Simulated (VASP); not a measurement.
Here is a VASP 6.6.1 calculation.

Contents of INCAR:

```
SYSTEM = AgI
METAGGA = LAK
ISMEAR = 0
SIGMA = 0.03
LWAVE = .FALSE.
LCHARG = .FALSE.
ISIF = 2
PREC = Accurate
LASPH = .TRUE.
LREAL = .FALSE.
ALGO = Normal
EDIFF = 1E-6
NELM = 120
GGA_COMPAT = .FALSE.
ENCUT = 650
EFERMI = MIDGAP
LMIXTAU = .TRUE.
```

File KPOINTS:

```
Automatic mesh
0
Gamma
  12 12 12
  0 0 0
```

File POSCAR:

```
AgI
1.0
    0.0000000000      3.2365000000      3.2365000000
    3.2365000000      0.0000000000      3.2365000000
    3.2365000000      3.2365000000      0.0000000000
I Ag
1 1
Direct
    0.7500000000      0.7500000000      0.7500000000
    0.0000000000      0.0000000000      0.0000000000
```

Potentials or basis: VASP PAW PBE potentials, release 64 (I, Ag).

Launch:

```console
$ cat potpaw_PBE.64/I/POTCAR potpaw_PBE.64/Ag/POTCAR > POTCAR
$ mpirun -np 1 vasp_std > vasp.out
```

Problem. Estimate the pressure.

Solution. 4.1 GPa.

Problem. What does it give for the band gap on the k mesh?

Solution. 1.93 eV.

Caveat: the cell stands under pressure; the PAW data sets were made with another functional, which shifts forces and pressure a little; spin-orbit coupling is left out, which moves the levels of the heavy elements. A k mesh can miss the band edges.

The LAK single point behind this (2 atoms in its input) needed 3.9 min of wall time on one MPI rank of Intel Xeon 6975P-C (Granite Rapids). The host was shared, so the time is rough.
